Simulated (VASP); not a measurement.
Runs of VASP 6.6.1 on NbTeN. The structure is tetragonal, space group P4/nmm (No. 129). The conventional cell has a = 3.584 Å, b = 3.584 Å, c = 9.546 Å, α = 90.00°, β = 90.00°, γ = 90.00°. Nb (site symmetry 4mm) has 4 N at 2.10 Å within 2.8 Å. Within 4.1 Å of Te (site symmetry 4mm) lie 5 Nb at 3.10 to 3.97 Å and 4 N at 3.39 Å and 4 Te at 3.58 Å. N (site symmetry -4m2) has 4 Nb at 2.10 Å and 4 N at 2.53 Å within 2.8 Å. 

| level | potentials or basis | cutoff (eV) | gap on the mesh (eV) | pressure (GPa) | largest force (eV/Å) |
| --- | --- | --- | --- | --- | --- |
| r2SCAN | VASP PAW PBE potentials, release 64 (Nb_sv, Te, N) | 660 | 0.36 | -2.6 | 0.20 |
| RPBE | VASP PAW PBE potentials, release 64 (Nb_sv, Te, N) | 600 | 0.19 | 0.6 | 0.15 |
| BLYP | VASP PAW PBE potentials, release 64 (Nb_sv, Te, N) | 600 | 0.19 | 4.2 | 0.36 |
| LDA | VASP PAW LDA potentials, release 64 (Nb_sv, Te, N) | 600 | (a) | (b) | 0.49 |

Alike in all rows: task single point; no spin polarisation; cell as given; k mesh 4 × 4 × 2, shifted; smearing gaussian 0.01 eV.

Problem. Estimate the missing entries.

Solution. (a) 0.13; (b) -7.9.

Caveats: semilocal functionals underestimate gaps, and a narrow one can read as zero; spin-orbit coupling is left out, which moves the levels of the heavy elements; a shifted mesh leaves out Γ, where band edges can lie; the PAW data sets were made with another functional, which shifts forces and pressure a little (at least some runs); this functional lacks dispersion, which binds layers or chains, so the pressure and a relaxed spacing across them are unreliable (at least some runs); the cell stands under pressure (at least some runs); the cell stands under tension (at least some runs).

A k mesh can miss the band edges, and the runs leave out spin-orbit coupling on Nb, Te.

Wall times with 6 atoms in the input: RPBE single point, 36 s; LDA single point, 37 s; BLYP single point, 98 s; r2SCAN single point, 1.9 min. They ran on one MPI rank of Intel Xeon (Emerald Rapids). Launch command: `mpirun -np 1 vasp_std > vasp.out`. The times give a sense of scale, and aren't a controlled comparison. The hosts were shared, so the times are rough.
